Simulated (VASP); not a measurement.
# P (Fm-3m) in VASP: a series of runs, part 2 of 2

VASP 6.6.1.

**3. Electric field gradients, PBE (volume scaled by 0.98)**

INCAR reads:

```
SYSTEM = P
PREC = Accurate
ENCUT = 520
EDIFF = 1E-8
ISMEAR = -1
SIGMA = 0.05
LREAL = .False.
LASPH = .True.
NELM = 100
ALGO = Normal
ISIF = 2
LWAVE = .False.
LCHARG = .False.
GGA = PE
LEFG = .True.
NBANDS = 8
```

KPOINTS reads:

```
Automatic mesh
0
Gamma
  20 20 20
  0 0 0
```

POSCAR reads:

```
P
1.0
    0.0000000000      1.9248655792      1.9248655792
    1.9248655792      0.0000000000      1.9248655792
    1.9248655792      1.9248655792      0.0000000000
P
1
Direct
    0.0000000000      0.0000000000      0.0000000000
```

Potentials or basis: VASP PAW PBE potentials, release 64 (P).

On the command line:

```sh
> cat potpaw_PBE.64/P/POTCAR > POTCAR
> mpirun -np 1 vasp_std > vasp.out
```

OUTCAR:

```text
SYSTEM = P
   PREC = Accurate
   ENCUT = 520
   EDIFF = 1E-8
   ISMEAR = -1
   LREAL = .False.
   LASPH = .True.
   NELM = 100
   ISIF = 2
   GGA = PE

 ion  position               nearest neighbor table
   1  0.000  0.000  0.000-

  LATTYP: Found a face centered cubic cell.
 ALAT       =     3.8497311584

  Lattice vectors:

 A1 = (   0.0000000000,   1.9248655792,   1.9248655792)
 A2 = (   1.9248655792,   0.0000000000,   1.9248655792)
 A3 = (   1.9248655792,   1.9248655792,   0.0000000000)

Analysis of symmetry for initial positions (statically):
=====================================================================
 Subroutine PRICEL returns:
 Original cell was already a primitive cell.

 Routine SETGRP: Setting up the symmetry group for a
 face centered cubic supercell.

 Subroutine GETGRP returns: Found 48 space group operations
 (whereof 48 operations were pure point group operations)
 out of a pool of 48 trial point group operations.

The static configuration has the point symmetry O_h .

Analysis of symmetry for dynamics (positions and initial velocities):
=====================================================================
 Subroutine PRICEL returns:
 Original cell was already a primitive cell.

 Routine SETGRP: Setting up the symmetry group for a
 face centered cubic supercell.

 Subroutine GETGRP returns: Found 48 space group operations
 (whereof 48 operations were pure point group operations)
 out of a pool of 48 trial point group operations.

The dynamic configuration has the point symmetry O_h .

 Subroutine INISYM returns: Found 48 space group operations
 (whereof 48 operations are pure point group operations),
 and found     1 'primitive' translations

----------------------------------------------------------------------------------------

                                     Primitive cell

  volume of cell :      14.2637

  direct lattice vectors                    reciprocal lattice vectors
     0.000000000  1.924865579  1.924865579    -0.259758398  0.259758398  0.259758398
     1.924865579  0.000000000  1.924865579     0.259758398 -0.259758398  0.259758398
     1.924865579  1.924865579  0.000000000     0.259758398  0.259758398 -0.259758398

  length of vectors
     2.722171008  2.722171008  2.722171008     0.449914744  0.449914744  0.449914744

  position of ions in fractional coordinates (direct lattice)
     0.000000000  0.000000000  0.000000000

  ion indices of the primitive-cell ions
   primitive index   ion index
                 1           1

----------------------------------------------------------------------------------------

 KPOINTS: Automatic mesh

Automatic generation of k-mesh.
 Grid dimensions read from file:
 generate k-points for:   20   20   20
[... 62 lines left out ...]
   ENCUT  =  520.0 eV  38.22 Ry    6.18 a.u.   5.06  5.06  5.06*2*pi/ulx,y,z
   NELM   =    100;   NELMIN=  2; NELMDL= -5     # of ELM steps
   EDIFF  = 0.1E-07   stopping-criterion for ELM
   LREAL  =      F    real-space projection
   EDIFFG = 0.1E-06   stopping-criterion for IOM
   NSW    =      0    number of steps for IOM
   IBRION =     -1    ionic relax: 0-MD 1-quasi-New 2-CG
   NFREE  =      0    steps in history (QN), initial steepest desc. (CG)
   ISIF   =      2    stress and relaxation
   ISYM   =      2    0-nonsym 1-usesym 2-fastsym
   POTIM  = 0.5000    time-step for ionic-motion
   TEBEG  =    0.0;   TEEND  =   0.0 temperature during run
   PSTRESS=    0.0 pullay stress
   NELECT =       5.0000    total number of electrons
   NUPDOWN=      -1.0000    fix difference up-down
   EMIN   =  10.00;   EMAX   =-10.00  energy-range for DOS
   EFERMI =   0.00;   METHOD = LEGACY
   ISMEAR =    -1;   SIGMA  =   0.05  broadening in eV -4-tet -1-fermi 0-gaus
   EFERMI_NEDOS =   21; number of points for ismear=-14 and -15
   IALGO  =     38    algorithm
   IMIX   =      4    mixing-type and parameters
     AMIX     =   0.40;   BMIX     =  1.00
     AMIX_MAG =   1.60;   BMIX_MAG =  1.00
  volume/ion in A,a.u.               =      14.26        96.26
  Fermi-wavevector in a.u.,A,eV,Ry     =   1.154306  2.181323 18.128718  1.332423
  Thomas-Fermi vector in A             =   2.290944
   LORBIT       =      0    0 simple, 1 ext, 2 COOP (PROOUT), +10 PAW based schemes
   GGA     = PE    functional components
[... 5 lines left out ...]
 non-spin polarized calculation
  energy-cutoff  :      520.00
  volume of cell :       14.26
 maximum number of plane-waves:       392
   NGX = 11   NGY = 11   NGZ = 11

 number of electron       4.9999999 magnetization

 Free energy of the ion-electron system (eV)
  ---------------------------------------------------
  ext. energy  EPLUGINS =         0.00000000
  ---------------------------------------------------
  free energy    TOTEN  =        -4.51805374 eV

  energy without entropy =       -4.51360701  energy(sigma->0) =       -4.51583037

 E-fermi :  10.0915     XC(G=0): -11.5694

 val. band max:       10.0885064471   @ k =  -0.4500   0.3500   0.1500
 cond. band min:      10.0955409551   @ k =  -0.4500   0.5000   0.0500
 fundamental gap:      0.0070345080
 Fermi energy:        10.0915013117

 k-point     1 :       0.0000    0.0000    0.0000
  band No.  band energies     occupation
      1      -6.4734      2.00000
      2      17.0313      0.00000
      3      17.0313      0.00000
      4      17.0313      0.00000
      5      21.5360      0.00000
      6      21.5360      0.00000
      7      21.5360      0.00000
      8      27.8757      0.00000
[... 243 lines left out ...]
 k-point    24 :      -0.3500    0.0500    0.0000
  band No.  band energies     occupation
      1      -2.6849      2.00000
      2       5.0787      2.00000
      3      14.2724      0.00000
      4      15.4011      0.00000
      5      21.1085      0.00000
      6      21.2262      0.00000
      7      21.4027      0.00000
      8      27.6659      0.00000

 [... further k-points ...]

------------------------ aborting loop because EDIFF is reached ----------------------------------------

  FORCE on cell =-STRESS in cart. coord.  units (eV):
  Direction    XX          YY          ZZ          XY          YZ          ZX
  --------------------------------------------------------------------------------------
  -------------------------------------------------------------------------------------
  Total        0.1541715      0.1541715      0.1541715     -0.0000000     -0.0000000      0.0000000
  in kB       17.3174342     17.3174342     17.3174342     -0.0000000     -0.0000000      0.0000000
  external PRESSURE =      17.3174342 kB  Pullay stress =       0.0000000 kB

 VOLUME and BASIS-vectors are now :
 -----------------------------------------------------------------------------
  energy-cutoff  :      520.00
  volume of cell :       14.26
      direct lattice vectors                 reciprocal lattice vectors
     0.000000000  1.924865579  1.924865579    -0.259758398  0.259758398  0.259758398
     1.924865579  0.000000000  1.924865579     0.259758398 -0.259758398  0.259758398
     1.924865579  1.924865579  0.000000000     0.259758398  0.259758398 -0.259758398

 POSITION                                       TOTAL-FORCE (eV/Angst)
 -----------------------------------------------------------------------------------
      0.00000      0.00000      0.00000         0.000000      0.000000      0.000000
 -----------------------------------------------------------------------------------
    total drift:                                0.000000      0.000000     -0.000000

  FREE ENERGIE OF THE ION-ELECTRON SYSTEM (eV)
  ---------------------------------------------------
  free  energy   TOTEN  =        -4.5180537415 eV

  energy  without entropy=       -4.5136070080  energy(sigma->0) =       -4.51583037

 Electric field gradients (V/A^2)
---------------------------------------------------------------------
 ion       V_xx      V_yy      V_zz      V_xy      V_xz      V_yz
---------------------------------------------------------------------
   1       0.000    -0.000     0.000     0.000     0.000     0.000
---------------------------------------------------------------------

 Electric field gradients after diagonalization (V/A^2)
 (convention: |V_zz| > |V_xx| > |V_yy|)
----------------------------------------------------------------------
 ion       V_xx      V_yy      V_zz     asymmetry (V_yy - V_xx)/ V_zz
----------------------------------------------------------------------
   1      -0.000    -0.000     0.000       0.000
----------------------------------------------------------------------

           NMR quadrupolar parameters

 Cq : quadrupolar parameter    Cq=e*Q*V_zz/h
 eta: asymmetry parameters     (V_yy - V_xx)/ V_zz
 Q  : nuclear electric quadrupole moment in mb (millibarn)
----------------------------------------------------------------------
 ion       Cq(MHz)       eta       Q (mb)
----------------------------------------------------------------------
   1       0.000       0.000       1.000
----------------------------------------------------------------------
```

stdout:

```text
POSCAR found type information on POSCAR P
 POSCAR found :  1 types and       1 ions
 scaLAPACK will be used
 LDA part: xc-table for (Slater+PW92), standard interpolation
 POSCAR, INCAR and KPOINTS ok, starting setup
 FFT: planning ... GRIDC
 FFT: planning ... GRID_SOFT
 FFT: planning ... GRID
 WAVECAR not read
 entering main loop
ion   1
```

Run time: 14 s. Hardware: 1 thread of Intel Xeon Platinum 8375C at 2.90GHz (Ice Lake), shared host; peak memory 0.13 GiB.

Results:

```yaml
Free_energy: -4.5181 eV
Pressure: 1.7 GPa
```

Levels at points of the mesh, in eV from the Fermi level:
| k point | band 1 | band 2 | band 3 | band 4 | band 5 | band 6 | band 7 |
| --- | --- | --- | --- | --- | --- | --- | --- |
| (0.00, 0.00, 0.00) | -16.56 | 6.94 | 6.94 | 6.94 | 11.44 | 11.44 | 11.44 |
| (0.50, 0.00, 0.00) | -10.59 | -8.21 | 4.91 | 4.91 | 10.49 | 10.49 | 10.80 |
| (0.50, 0.50, 0.00) | -7.89 | -6.85 | 0.68 | 0.68 | 4.29 | 5.01 | 23.18 |

Caveat: without QUAD_EFG the Cq values of the log hold for a quadrupole moment of 1 mb, not for the nuclei.
